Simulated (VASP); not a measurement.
# LiAl3Ga3As6 (a cell with a defect) in VASP: single point with PBEsol

Aim: the single point of LiAl3Ga3As6 (a cell with a defect) with PBEsol.

All numbers are computed with VASP 6.6.1; they aren't measurements. Logs are shortened: lines on timing, memory, paths and dates and some standing lists are left out, and cuts for length are marked.

## Step 1: The cell of the first run

The cell holds a defect, 13 atoms: a = 6.941 Å, b = 6.943 Å, c = 6.943 Å, α = 60.00°, β = 80.40°, γ = 70.52°.

## Step 2: Single point, PBEsol

INCAR

```
SYSTEM = LiAl3Ga3As6
PREC     = Accurate       ! precision mode
ENCUT    = 650            ! plane-wave cutoff, eV
EDIFF    = 1E-6           ! SCF threshold, eV
ISMEAR   = 0              ! smearing method
SIGMA    = 0.05           ! smearing width, eV
LREAL    = .FALSE.        ! projectors in reciprocal space
LASPH    = .TRUE.         ! aspherical terms in the spheres
NELM     = 120            ! most SCF steps
ALGO     = Normal         ! electronic algorithm
ISIF     = 2              ! what is computed and relaxed
LWAVE    = .FALSE.        ! write WAVECAR
LCHARG   = .FALSE.        ! write CHGCAR
GGA      = PS             ! functional
NBANDS   = 52             ! bands
NELECT   = 80.0         
GGA_COMPAT= .FALSE.
```

KPOINTS

```
Automatic mesh
0
G
  4 4 4
  0 0 0
```

POSCAR

```
LiAl3Ga3As6
1.0
   -2.0043598364     -1.1572176911     -6.5436546976
   -6.0130795093     -3.4716530734      0.0000000000
   -6.0130795093      3.4716530734      0.0000000000
Al Ga As Li
3 3 6 1
Direct
    0.0007067391      0.6664310870      0.6666666667
    0.0007067391      0.3330977536      0.3333333333
    0.0007067391      0.9997644203      0.0000000000
    0.4996101919      0.1667966027      0.6666666667
    0.4996101919      0.8334632694      0.3333333333
    0.4996101919      0.5001299360      0.0000000000
    0.6250078732      0.7916640423      0.6666666667
    0.6250078732      0.4583307089      0.3333333333
    0.6250078732      0.1249973756      0.0000000000
    0.1246721957      0.2917759348      0.6666666667
    0.1246721957      0.9584426014      0.3333333333
    0.1246721957      0.6251092681      0.0000000000
    0.8955314790     -0.1316444975      1.3886895601
```

Potentials or basis: VASP PAW PBE potentials, release 64 (Al, Ga_d, As, Li_sv).

On the command line:

```bash
$ cat potpaw_PBE.64/Al/POTCAR potpaw_PBE.64/Ga_d/POTCAR potpaw_PBE.64/As/POTCAR potpaw_PBE.64/Li_sv/POTCAR > POTCAR
$ mpirun -np 1 vasp_std > vasp.out
```

OUTCAR:

```text
SYSTEM = LiAl3Ga3As6
   PREC = Accurate
   ENCUT = 650
   EDIFF = 1E-6
   ISMEAR = 0
   LREAL = .FALSE.
   LASPH = .TRUE.
   NELM = 120
   ISIF = 2
   GGA = PS
   NELECT = 80.0

 ion  position               nearest neighbor table
   1  0.001  0.666  0.667-  13 1.82  12 2.45  10 2.45  11 2.45   7 2.46
   2  0.001  0.333  0.333-  11 2.45  12 2.45  10 2.45   8 2.46
   3  0.001  1.000  0.000-  13 2.44  11 2.45  12 2.45  10 2.45   9 2.46
   4  0.500  0.167  0.667-  10 2.45   9 2.46   7 2.46   8 2.46
   5  0.500  0.833  0.333-  11 2.45   9 2.46   7 2.46   8 2.46
   6  0.500  0.500  0.000-  12 2.45   8 2.46   9 2.46   7 2.46
   7  0.625  0.792  0.667-  13 2.44   4 2.46   6 2.46   5 2.46   1 2.46
   8  0.625  0.458  0.333-   6 2.46   4 2.46   5 2.46   2 2.46
   9  0.625  0.125  0.000-   4 2.46   6 2.46   5 2.46   3 2.46
  10  0.125  0.292  0.667-   1 2.45   3 2.45   2 2.45   4 2.45
  11  0.125  0.958  0.333-  13 1.81   3 2.45   2 2.45   1 2.45   5 2.45
  12  0.125  0.625  0.000-   1 2.45   3 2.45   2 2.45   6 2.45
  13  0.896  0.868  0.389-  11 1.81   1 1.82   7 2.44   3 2.44

  LATTYP: Found a base centered monoclinic cell.
 ALAT       =     6.9433061467
 B/A-ratio  =     1.7320508076
 C/A-ratio  =     0.9996527850
 COS(beta)  =    -0.3334491118

  Lattice vectors:

 A1 = (   0.0000000000,   6.9433061468,   0.0000000000)
 A2 = (   6.0130795093,  -3.4716530734,   0.0000000000)
 A3 = (  -2.0043598364,  -1.1572176911,  -6.5436546976)

Analysis of symmetry for initial positions (statically):
=====================================================================
 Subroutine PRICEL returns:
 Original cell was already a primitive cell.

 Routine SETGRP: Setting up the symmetry group for a
 base centered monoclinic supercell.

 Subroutine GETGRP returns: Found  1 space group operations
 (whereof  1 operations were pure point group operations)
 out of a pool of  4 trial point group operations.

The static configuration has the point symmetry C_1 .

Analysis of symmetry for dynamics (positions and initial velocities):
=====================================================================
 Subroutine PRICEL returns:
 Original cell was already a primitive cell.

 Routine SETGRP: Setting up the symmetry group for a
 base centered monoclinic supercell.

 Subroutine GETGRP returns: Found  1 space group operations
 (whereof  1 operations were pure point group operations)
 out of a pool of  4 trial point group operations.

The dynamic configuration has the point symmetry C_1 .

 Subroutine INISYM returns: Found  1 space group operations
 (whereof  1 operations are pure point group operations),
 and found     1 'primitive' translations

----------------------------------------------------------------------------------------

                                     Primitive cell

  volume of cell :     273.2018

  direct lattice vectors                    reciprocal lattice vectors
    -2.004359836 -1.157217691 -6.543654698     0.000000000  0.000000000 -0.152819800
    -6.013079509 -3.471653073  0.000000000    -0.083152069 -0.144023608  0.050939933
    -6.013079509  3.471653073  0.000000000    -0.083152069  0.144023608  0.000000000

  length of vectors
     6.940895327  6.943306147  6.943306147     0.152819800  0.173930857  0.166304137

  position of ions in fractional coordinates (direct lattice)
     0.000706739  0.666431087  0.666666667
     0.000706739  0.333097754  0.333333333
     0.000706739  0.999764420  1.000000000
     0.499610192  0.166796603  0.666666667
     0.499610192  0.833463269  0.333333333
     0.499610192  0.500129936  1.000000000
     0.625007873  0.791664042  0.666666667
     0.625007873  0.458330709  0.333333333
     0.625007873  0.124997376  1.000000000
     0.124672196  0.291775935  0.666666667
     0.124672196  0.958442601  0.333333333
     0.124672196  0.625109268  1.000000000
     0.895531479  0.868355503  0.388689560

  ion indices of the primitive-cell ions
   primitive index   ion index
                 1           1
                 2           2
                 3           3
                 4           4
                 5           5
                 6           6
                 7           7
                 8           8
                 9           9
                10          10
                11          11
                12          12
                13          13

----------------------------------------------------------------------------------------

 KPOINTS: Automatic mesh

Automatic generation of k-mesh.
 Grid dimensions read from file:
 generate k-points for:    4    4    4

 Generating k-lattice:

  Cartesian coordinates                     Fractional coordinates (reciprocal lattice)
     0.000000000  0.000000000 -0.038204950     0.250000000  0.000000000  0.000000000
    -0.020788017 -0.036005902  0.012734983     0.000000000  0.250000000 -0.000000000
    -0.020788017  0.036005902  0.000000000    -0.000000000 -0.000000000  0.250000000

  Length of vectors
     0.038204950  0.043482714  0.041576034

  Shift w.r.t. Gamma in fractional coordinates (k-lattice)
     0.000000000  0.000000000  0.000000000

 Subroutine IBZKPT returns following result:
 ===========================================

 Found     36 irreducible k-points:

 Following reciprocal coordinates:
            Coordinates               Weight
  0.000000  0.000000  0.000000      1.000000
  0.250000  0.000000  0.000000      2.000000
  0.500000  0.000000  0.000000      1.000000
  0.000000  0.250000  0.000000      2.000000
  0.000000 -0.250000 -0.250000      2.000000
  0.250000  0.250000  0.000000      2.000000
[... 16 lines left out ...]
  0.250000  0.500000  0.250000      2.000000
  0.500000  0.500000  0.250000      2.000000
 [... further k-points ...]
   k-points           NKPTS =     36   k-points in BZ     NKDIM =     36   number of bands    NBANDS=     52
   number of dos      NEDOS =    301   number of ions     NIONS =     13
   total plane-waves  NPLWV = 216000
   dimension x,y,z NGX =    60 NGY =   60 NGZ =   60
   dimension x,y,z NGXF=   120 NGYF=  120 NGZF=  120
   ions per type =               3   3   6   1
   NGX,Y,Z   is equivalent  to a cutoff of  14.37, 14.37, 14.37 a.u.
   NGXF,Y,Z  is equivalent  to a cutoff of  28.74, 28.73, 28.73 a.u.
 SYSTEM =  LiAl3Ga3As6
   PREC   = accura    normal or accurate (medium, high low for compatibility)
   ISTART =      0    job   : 0-new  1-cont  2-samecut
   ICHARG =      2    charge: 1-file 2-atom 10-const
   ISPIN  =      1    spin polarized calculation?
   LNONCOLLINEAR =      F non collinear calculations
   LSORBIT =      F    spin-orbit coupling
   LASPH  =      T    aspherical Exc in radial PAW
   ENCUT  =  650.0 eV  47.77 Ry    6.91 a.u.  14.43 14.43 14.43*2*pi/ulx,y,z
   NELM   =    120;   NELMIN=  2; NELMDL= -5     # of ELM steps
   EDIFF  = 0.1E-05   stopping-criterion for ELM
   LREAL  =      F    real-space projection
   EDIFFG = 0.1E-04   stopping-criterion for IOM
   NSW    =      0    number of steps for IOM
   IBRION =     -1    ionic relax: 0-MD 1-quasi-New 2-CG
   NFREE  =      0    steps in history (QN), initial steepest desc. (CG)
   ISIF   =      2    stress and relaxation
   ISYM   =      2    0-nonsym 1-usesym 2-fastsym
   POTIM  = 0.5000    time-step for ionic-motion
   TEBEG  =    0.0;   TEEND  =   0.0 temperature during run
   PSTRESS=    0.0 pullay stress
   NELECT =      80.0000    total number of electrons
   NUPDOWN=      -1.0000    fix difference up-down
   EMIN   =  10.00;   EMAX   =-10.00  energy-range for DOS
   EFERMI =   0.00;   METHOD = LEGACY
   ISMEAR =     0;   SIGMA  =   0.05  broadening in eV -4-tet -1-fermi 0-gaus
   EFERMI_NEDOS =   21; number of points for ismear=-14 and -15
   IALGO  =     38    algorithm
   IMIX   =      4    mixing-type and parameters
     AMIX     =   0.40;   BMIX     =  1.00
     AMIX_MAG =   1.60;   BMIX_MAG =  1.00
  volume/ion in A,a.u.               =      21.02       141.82
  Fermi-wavevector in a.u.,A,eV,Ry     =   1.087119  2.054356 16.079732  1.181827
  Thomas-Fermi vector in A             =   2.223271
   LORBIT       =      0    0 simple, 1 ext, 2 COOP (PROOUT), +10 PAW based schemes
   GGA     = PS    functional components
   LHFCALC =     F    Hartree Fock is set to
   AEXX    =    0.0000 exact exchange contribution
   IVDW    =     0    specifies the selected vdW correction
   LEPSILON=     F    determine dielectric tensor
   LRPA    =     F    only Hartree local field effects (RPA)
 non-spin polarized calculation
 Gauss-broadening in eV      SIGMA  =   0.05
  energy-cutoff  :      650.00
  volume of cell :      273.20
 maximum number of plane-waves:     10315
 NGX is ok and might be reduce to    60
   NGX = 29   NGY = 29   NGZ = 29

 number of electron      79.9999993 magnetization

 Free energy of the ion-electron system (eV)
  ---------------------------------------------------
  ext. energy  EPLUGINS =         0.00000000
  ---------------------------------------------------
  free energy    TOTEN  =       -60.84589691 eV

  energy without entropy =      -60.84589691  energy(sigma->0) =      -60.84589691

 E-fermi :   4.3461     XC(G=0):  -9.5000

 val. band max:        3.9752854655   @ k =   0.0000   0.0000   0.0000
 cond. band min:       4.8168830662   @ k =   0.0000   0.0000   0.0000
 fundamental gap:      0.8415976007
 Fermi energy:         4.3461365215

 k-point     1 :       0.0000    0.0000    0.0000
  band No.  band energies     occupation
      1     -42.4785      2.00000
      2     -10.6036      2.00000
      3     -10.5919      2.00000
      4     -10.5876      2.00000
      5     -10.5113      2.00000
      6     -10.5066      2.00000
[... 44 lines left out ...]
     51       8.3900      0.00000
     52       8.4646      0.00000

 k-point     2 :       0.2500    0.0000    0.0000
  band No.  band energies     occupation
      1     -42.4785      2.00000
      2     -10.6036      2.00000
      3     -10.5927      2.00000
      4     -10.5876      2.00000
      5     -10.5114      2.00000
      6     -10.5069      2.00000
[... 44 lines left out ...]
     51       8.5747      0.00000
     52       8.7156      0.00000

 k-point     3 :       0.5000    0.0000    0.0000
  band No.  band energies     occupation
      1     -42.4785      2.00000
      2     -10.6036      2.00000
      3     -10.5935      2.00000
      4     -10.5876      2.00000
      5     -10.5115      2.00000
      6     -10.5071      2.00000
[... 44 lines left out ...]
     51       8.8918      0.00000
     52       9.3306      0.00000
[... 1046 lines left out ...]
 k-point    23 :       0.2500    0.5000    0.2500
  band No.  band energies     occupation
      1     -42.4785      2.00000
      2     -10.6036      2.00000
      3     -10.5956      2.00000
      4     -10.5840      2.00000
      5     -10.5242      2.00000
      6     -10.5058      2.00000
[... 44 lines left out ...]
     51       8.1973      0.00000
     52       8.9541      0.00000

 k-point    24 :       0.5000    0.5000    0.2500
  band No.  band energies     occupation
      1     -42.4785      2.00000
      2     -10.6035      2.00000
      3     -10.5957      2.00000
      4     -10.5845      2.00000
      5     -10.5247      2.00000
      6     -10.5057      2.00000
[... 44 lines left out ...]
     51       8.3207      0.00000
     52       8.8747      0.00000

 [... further k-points ...]

------------------------ aborting loop because EDIFF is reached ----------------------------------------

  FORCE on cell =-STRESS in cart. coord.  units (eV):
  Direction    XX          YY          ZZ          XY          YZ          ZX
  --------------------------------------------------------------------------------------
  -------------------------------------------------------------------------------------
  Total       -3.5139155      2.1943601      1.4635714     -2.4310976      1.1209172      4.7792920
  in kB      -20.6071655     12.8687051      8.5830345    -14.2570393      6.5735575     28.0278967
  external PRESSURE =       0.2815247 kB  Pullay stress =       0.0000000 kB

 VOLUME and BASIS-vectors are now :
 -----------------------------------------------------------------------------
  energy-cutoff  :      650.00
  volume of cell :      273.20
      direct lattice vectors                 reciprocal lattice vectors
    -2.004359836 -1.157217691 -6.543654698     0.000000000  0.000000000 -0.152819800
    -6.013079509 -3.471653073  0.000000000    -0.083152069 -0.144023608  0.050939933
    -6.013079509  3.471653073  0.000000000    -0.083152069  0.144023608  0.000000000

 POSITION                                       TOTAL-FORCE (eV/Angst)
 -----------------------------------------------------------------------------------
     -8.01744      0.00000     -0.00462        -2.399744      4.935149     -2.408607
     -4.00872      0.00000     -0.00462        -0.193966     -0.119712      0.152665
     -6.01308     -3.47165     -0.00462         0.735559     -0.867650     -0.194091
     -6.01308      1.15722     -3.26928         0.001115     -0.175057     -0.033831
     -8.01744     -2.31444     -3.26928         0.185138     -0.026914      0.061080
     -4.00872     -2.31444     -3.26928        -0.031706      0.280854     -0.014812
    -10.02180     -1.15722     -4.08984        -0.080065     -0.046383      0.231008
     -6.01308     -1.15722     -4.08984        -0.028141     -0.033187      0.038597
     -2.00436     -1.15722     -4.08984        -0.158519      0.113732      0.006781
     -6.01308      1.15722     -0.81581         0.018689     -0.005240     -0.058520
     -8.01744     -2.31444     -0.81581        -2.284069     -2.202233     -5.324176
     -4.00872     -2.31444     -0.81581         0.050673     -0.058671     -0.113943
     -9.35368     -2.70156     -5.86005         4.185037     -1.794686      7.657849
 -----------------------------------------------------------------------------------
    total drift:                               -0.000361     -0.000148      0.000790

  FREE ENERGIE OF THE ION-ELECTRON SYSTEM (eV)
  ---------------------------------------------------
  free  energy   TOTEN  =       -60.8458969125 eV

  energy  without entropy=      -60.8458969125  energy(sigma->0) =      -60.84589691
```

Wall time 15 min (1 thread of Intel Xeon 8259CL, shared host); peak memory 0.91 GiB.

Results:

| Property | Result |
| --- | --- |
| Free energy | -60.8459 eV |
| Largest force | 8.909 eV/Å |

Forces on the atoms (eV/Å):
```
Al  -2.400  4.935 -2.409
Al  -0.194 -0.120  0.153
Al   0.736 -0.868 -0.194
Ga   0.001 -0.175 -0.034
Ga   0.185 -0.027  0.061
Ga  -0.032  0.281 -0.015
As  -0.080 -0.046  0.231
As  -0.028 -0.033  0.039
As  -0.159  0.114  0.007
As   0.019 -0.005 -0.059
As  -2.284 -2.202 -5.324
As   0.051 -0.059 -0.114
Li   4.185 -1.795  7.658
```

Levels at points of the mesh, in eV from the Fermi level:
| k point | band 38 | band 39 | band 40 | band 41 | band 42 | band 43 |
| --- | --- | --- | --- | --- | --- | --- |
| (0.00, 0.00, 0.00) | -0.62 | -0.42 | -0.37 | 0.47 | 1.11 | 1.61 |
| (0.50, 0.00, 0.00) | -1.18 | -0.88 | -0.78 | 1.14 | 1.61 | 2.01 |
| (0.00, 0.50, 0.00) | -2.05 | -1.40 | -1.10 | 1.33 | 1.97 | 2.41 |
| (0.00, 0.50, 0.50) | -2.09 | -1.52 | -1.08 | 1.51 | 1.98 | 2.31 |
| (0.50, 0.50, 0.00) | -1.73 | -1.48 | -1.37 | 0.73 | 0.91 | 1.30 |
| (0.50, 0.50, 0.50) | -1.78 | -1.40 | -1.37 | 0.76 | 0.88 | 1.54 |
| (0.00, 0.00, 0.50) | -1.42 | -0.90 | -0.80 | 0.54 | 1.10 | 1.59 |
| (0.50, 0.00, 0.50) | -1.99 | -1.83 | -1.80 | 1.65 | 1.77 | 2.12 |

Caveat: the cell carries a net charge on a neutralising background, which shifts energy and pressure; the cell is charged against a uniform background, so pressure and absolute levels hang on convention; the PAW data sets were made with another functional, which shifts forces and pressure a little.
